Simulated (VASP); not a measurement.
A run of VASP 6.6.1 is set up as follows.

The input INCAR:

```
SYSTEM = Zr2BiN2
PREC = Accurate ; ENCUT = 520
EDIFF = 1E-7 ; ISMEAR = 0
SIGMA = 0.1 ; LREAL = .False.
LASPH = .True. ; NELM = 100
ALGO = Normal ; ISIF = 2
LWAVE = .False. ; LCHARG = .False.
GGA = PE ; NBANDS = 32
```

The input KPOINTS:

```
regular mesh
0
Gamma
  8 8 8
  0 0 0
```

File POSCAR:

```
Zr2BiN2
1.0
    4.3994058606      0.0000000000      0.0000000000
    0.0000000000      4.3994058606      0.0000000000
    0.0000000000      0.0000000000      4.5532983542
Zr Bi N
2 1 2
Direct
    0.5000000000      0.0000000000      0.5000000000
    0.0000000000      0.5000000000      0.5000000000
    0.0000000000      0.0000000000      0.0000000000
    0.5000000000      0.5000000000      0.6570356276
    0.5000000000      0.5000000000      0.3429643724
```

Potentials or basis: VASP PAW PBE potentials, release 64 (Zr_sv, Bi_d, N).

Command:

```console
$ cat potpaw_PBE.64/Zr_sv/POTCAR potpaw_PBE.64/Bi_d/POTCAR potpaw_PBE.64/N/POTCAR > POTCAR
$ mpirun -np 1 vasp_std > vasp.out
```

(1) Estimate the pressure.

(2) Estimate the band gap on the k mesh.

Answers

(1) 0.2 GPa.

(2) zero (an odd number of electrons rules out a gap without spin polarisation).

Caveat: spin-orbit coupling is left out, which moves the levels of the heavy elements.

Run time: the PBE single point behind this (5 atoms in its input) took 7.3 min on one MPI rank of AMD EPYC 7571. The host was shared with other jobs, which can slow a run.
